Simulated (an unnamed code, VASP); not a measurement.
**In3O in VASP and in the unnamed code**

```
In O
1.0
     3.34492    0.00713    0.29782
    -1.66543    2.90228   -0.28269
     1.62673   -0.87359   18.94816
In O
6 2
Direct
  0.37554 0.63181 0.44635
  0.37388 0.63121 0.94632
  0.26256 0.73986 0.11057
  0.26512 0.74135 0.61056
  0.80483 0.18349 0.29246
  0.80702 0.18498 0.79246
  0.88760 0.10958 0.17133
  0.89011 0.11105 0.67132
```

Change from the starting cell: cell x2, atoms moved at random (sigma 0.15 Å) and cell strained at random (1.5 %), then relaxed without symmetry.

Alike in both runs: functional PBE; k mesh 6 × 6 × 2; occupations gaussian, width 0.2 eV; no spin polarisation.

The unnamed code relaxed the structure, and its values are those at the end. VASP's run is a single point on that final structure, the one shown.

|  | VASP | unnamed code |
| --- | --- | --- |
| version | VASP 6.6.1 | unnamed code |
| potentials or method | VASP PAW PBE potentials, release 64 (In_d, O) | scalar-relativistic, plane waves, PAW |
| plane-wave cutoff (eV) | 520 | 420 |
| valence electrons in the cell | 90 | 90 |

VASP gave:

| Item | Value |
| --- | --- |
| gap on the k mesh at the Fermi level (eV) | none |
| pressure (GPa) | 0.1 |
| rms of the force components (eV/Å) | 0.014 |

Task: Which values does the unnamed code return?

Result: gap on the k mesh at the Fermi level (eV): none; pressure (GPa): 0.0; rms of the force components (eV/Å): 0.002.

A gap of «none» marks a metal or a gap that the smearing closes.

The k mesh is coarse, so the values compare programs but aren't converged.

How long it took:

|  | VASP | unnamed code |
| --- | --- | --- |
| wall time | not given | 5.3 min |
| run on | 1 core | 1 thread |
| processor | Intel Xeon 8259CL | Intel Xeon 6975P-C (Granite Rapids) |
| launch command | `mpirun -np 1 vasp_std > vasp.out` | `dft run input.yaml --threads 1 --pin off --max-ram 2560MiB --backend cpu --events-out ev --progress --plain --runs-dir out` |

Each run was timed once on a shared host, so it is rough. The unnamed code's time covers its whole relaxation, of 17 steps. The unnamed code was a development build.
